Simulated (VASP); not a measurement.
Write the native input for VASP 6.6.1 that does the following.

- Task: single point
- Functional: PBEsol
- Potentials or basis: VASP PAW PBE potentials, release 64 (Cu, O)
- Cutoff: 520 eV
- k mesh: 12 × 8 × 8
- Occupations: gaussian, width 0.15 eV
- Spin: no spin polarisation
- Dipole correction: no
- Further INCAR settings: ALGO = Fast; EDIFF = 1e-06; NBANDS = 44

The structure of CuO lies in POSCAR:

```
CuO
1.0
    2.0425330805     -2.0503581781      0.0000000000
   -4.0850661609     -4.1007163563      0.0000000000
   -2.0425330805     -2.0503581781     -5.0922648297
Cu O
4 4
Direct
    0.0553264421      0.7656342662     -0.0066699449
   -0.0553264421      0.2343657338      0.0066699449
    0.4953761607      0.3293548902      0.4609439870
    0.5046238393      0.6706451098      0.5390560130
    0.5991669671      0.4245157697      0.6969743872
    0.4008330329      0.8254842303      0.8030256128
    0.5442495518      0.6223005654      0.2448348979
    0.4557504482      0.1276994346      0.2551651021
```

The input as run:

INCAR

```
SYSTEM = CuO
ALGO = Fast
EDIFF = 1E-6
ENCUT = 520
GGA = PS
ISIF = 2
ISMEAR = 0
LASPH = .True.
LCHARG = .False.
LREAL = .False.
LWAVE = .False.
NBANDS = 44
NELM = 100
PREC = Accurate
SIGMA = 0.15
```

KPOINTS

```
k-points
0
Gamma
  12 8 8
  0 0 0
```

Potentials or basis: VASP PAW PBE potentials, release 64 (Cu, O).

Run with:

```sh
$ cat potpaw_PBE.64/Cu/POTCAR potpaw_PBE.64/O/POTCAR > POTCAR
$ mpirun -np 1 vasp_std > vasp.out
```

It gave:

```json
{
  "Pressure": "65.9 GPa",
  "Largest force": "41.884 eV/Å",
  "Band gap on the k mesh": "zero (bands 34 and 35 overlap by 0.53 eV)"
}
```

Caveat: atoms lie so close that the PAW spheres overlap strongly, which falsifies energies and pressures; the stress differs along the axes, from 36 to 89 GPa; the PAW data sets were made with another functional, which shifts forces and pressure a little; semilocal functionals often make such compounds metallic where correlation or magnetic order opens a gap, which also shifts bond lengths.

Wall time 24 min on 1 thread of Oxide Virtual Turin-like Processor, on a shared host, peak memory 0.99 GiB.
